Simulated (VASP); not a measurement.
IrSe, 16 atoms in the cell. The typed cell holds 16 atoms: a = 6.752 Å, b = 6.633 Å, c = 9.048 Å, α = 82.14°, β = 82.63°, γ = 83.04°. 

* Program: VASP 6.6.1
* Task: single point
* Functional: r2SCAN
* Potentials or basis: VASP PAW PBE potentials, release 64 (Ir, Se)
* Cutoff: 520 eV
* k mesh: 3 × 3 × 2, shifted
* Occupations: fermi-dirac, width 0.1 eV
* Spin: no spin polarisation
* Dipole correction: no
* Further INCAR settings: LREAL = Auto; ALGO = Normal; EDIFF = 1e-07; NBANDS = 74

Potentials or basis: VASP PAW PBE potentials, release 64 (Ir, Se).

Command:

```sh
$ cat potpaw_PBE.64/Ir/POTCAR potpaw_PBE.64/Se/POTCAR > POTCAR
$ cp INCAR.step1 INCAR
$ mpirun -np 1 vasp_std > vasp.out
$ cp INCAR.step2 INCAR
$ mpirun -np 1 vasp_std > vasp.out
```

Hardware: 1 thread of Intel(R) Xeon(R) Platinum 8488C (Sapphire Rapids), on a shared host.

Question: Estimate the wall time of this run.

Answer: It took 22 min on 1 thread of Intel(R) Xeon(R) Platinum 8488C (Sapphire Rapids) (shared host), peak memory 0.55 GiB. Counts: k points 9.
